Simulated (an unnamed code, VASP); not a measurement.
# One calculation of C, two programs

POSCAR

```
C
1.0
    0.0000000000      1.8614237500      1.8614237500
    1.7834000000      0.0780237500      1.7834000000
    1.7834000000      1.7834000000      0.0780237500
C
2
Direct
    0.5000000000      0.5000000000      0.5000000000
    0.7500000000      0.7500000000      0.7500000000
```

INCAR.step1

```
SYSTEM = C
PREC = Accurate
ENCUT = 1430
ISMEAR = 0
SIGMA = 0.05
LREAL = .FALSE.
LASPH = .TRUE.
NELM = 120
NBANDS = 11
GGA = PE
ALGO = Normal
EDIFF = 1E-5
LWAVE = .TRUE.
LCHARG = .FALSE.
GGA_COMPAT = .FALSE.
```

INCAR.step2

```
SYSTEM = C
PREC = Accurate
ENCUT = 1430
EDIFF = 1E-6
ISMEAR = 0
SIGMA = 0.05
LREAL = .FALSE.
LASPH = .TRUE.
NELM = 120
ALGO = Normal
ISIF = 2
LWAVE = .FALSE.
LCHARG = .FALSE.
METAGGA = R2SCAN
LMIXTAU = .TRUE.
NBANDS = 11
ISTART = 1
GGA_COMPAT = .FALSE.
```

KPOINTS

```
Automatic mesh
0
G
  12 12 12
  0 0 0
```

Input for the unnamed code:

```yaml
crystal:
  lattice:
    - [0.0, 1.86142375, 1.86142375]
    - [1.7834, 0.07802375, 1.7834]
    - [1.7834, 1.7834, 0.07802375]
  atoms:
    - { symbol: C, position: [0.5, 0.5, 0.5] }
    - { symbol: C, position: [0.75, 0.75, 0.75] }
basis:
  ecutwfc: 500
kpoints:
  mp_grid: { grid: [12, 12, 12] }
hamiltonian:
  xc: r2scan
scf:
  occupations: { method: gaussian, width: 0.05 }
output:
  forces: true
  stress: true
  eigenvalues: true
```

Change from the starting cell: strain +0.0875 x Voigt [0, 0, 0, 1, 0, 0], atoms carried along.

Alike in both runs: task single point; functional r2SCAN; k mesh 12 × 12 × 12; occupations gaussian, width 0.05 eV; no spin polarisation.

|  | VASP | unnamed code |
| --- | --- | --- |
| version | VASP 6.6.1 | unnamed code |
| potentials or method | VASP PAW PBE potentials, release 64 (C_h) | scalar-relativistic, plane waves, PAW |
| plane-wave cutoff (eV) | 1430 | 500 |
| valence electrons in the cell | 8 | 8 |

```tsv
	VASP	unnamed code	unnamed code less VASP
gap on the k mesh at the Fermi level (eV)	3.30	3.30	-0.001
least direct gap on the mesh (eV)	4.50	4.50	+0.001
pressure (GPa)	1.1	1.7	+0.62
traceless stress, the component that is largest in VASP (GPa)	-51.22	-51.19	+0.027
rms of the force components (eV/Å)	0.096	0.102	+0.0059
```

VASP's potentials were made for PBE, not for r2SCAN. Atom by atom the forces differ by 0.006 eV/Å (rms over components). The functional is the same, so the differences come from potentials, cutoffs and numerics.

How long it took:

- unnamed code: 4.8 s of wall time on 1 thread of an AMD EPYC (Zen 3), started by `dft run input.yaml --threads 1 --pin off --max-ram 2560MiB --backend cpu --events-out ev --progress --plain --runs-dir out`.

Each run was timed once on a host shared with other jobs, which can slow it. A time includes anything else that the run computed. The unnamed code was a development build. These times show the scale of the cost.
